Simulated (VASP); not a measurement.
Wanted: the native input for a VASP 6.6.1 run.

- Task: single point
- Functional: PBEsol
- Potentials or basis: VASP PAW PBE potentials, release 64 (Ca_sv, Sb, Si)
- Cutoff: 500 eV
- k mesh: 4 × 4 × 4
- Occupations: methfessel-paxton, width 0.15 eV
- Spin: non-collinear spin, zero start, spin-orbit coupling
- Starting moments: [[0.0, 0.0, 0.0], [0.0, 0.0, 0.0], [0.0, 0.0, 0.0], [0.0, 0.0, 0.0], [0.0, 0.0, 0.0]] μB
- Dipole correction: no
- Further INCAR settings: ALGO = Normal; EDIFF = 1e-06; NBANDS = 43

The structure of CaSi2Sb2 lies in POSCAR:

```
CaSi2Sb2
1.0
    0.0000000000      4.6453680000      0.0000000000
    4.6453680000      0.0000000000      0.0000000000
    2.3226840000      2.3226840000     -5.3873370000
Ca Sb Si
1 2 2
Direct
    0.0000000000      0.0000000000      0.0000000000
    0.7500000000      0.2500000000      0.5000000000
    0.2500000000      0.7500000000      0.5000000000
    0.3620000000      0.3620000000      0.2760000000
    0.6380000000      0.6380000000      0.7240000000
```

One way to write it, as run:

INCAR

```
SYSTEM = CaSi2Sb2
PREC = Accurate
ENCUT = 500
EDIFF = 1E-6
ISMEAR = 1
SIGMA = 0.15
LREAL = .False.
LASPH = .True.
NELM = 200
ALGO = Normal
ISIF = 2
LWAVE = .False.
LCHARG = .True.
LNONCOLLINEAR = .True.
MAGMOM = 0 0 0 0 0 0 0 0 0 0 0 0 0 0 0
LORBIT = 11
LSORBIT = .True.
GGA_COMPAT = .False.
LORBMOM = .True.
GGA = PS
LVHAR = .True.
NBANDS = 43
```

KPOINTS

```
Automatic mesh
0
Gamma
  4 4 4
  0 0 0
```

Potentials or basis: VASP PAW PBE potentials, release 64 (Ca_sv, Sb, Si).

Command:

```console
$ cat potpaw_PBE.64/Ca_sv/POTCAR potpaw_PBE.64/Sb/POTCAR potpaw_PBE.64/Si/POTCAR > POTCAR
$ mpirun -np 1 vasp_ncl > vasp.out
```

It gave:

- Pressure: 8.9 GPa
- Largest force: 0.965 eV/Å
- Net moment: 0.00 μB per cell
- Valence electrons inside the program's atomic spheres: Ca 8.09; Sb 2.54; Si 1.63

Caveat: the k points lie up to 0.37 Å⁻¹ apart; the PAW data sets were made with another functional, which shifts forces and pressure a little.

Wall time 4.7 min on 1 thread of Intel(R) Xeon(R) Processor (Emerald Rapids) (shared host), peak memory 0.51 GiB.
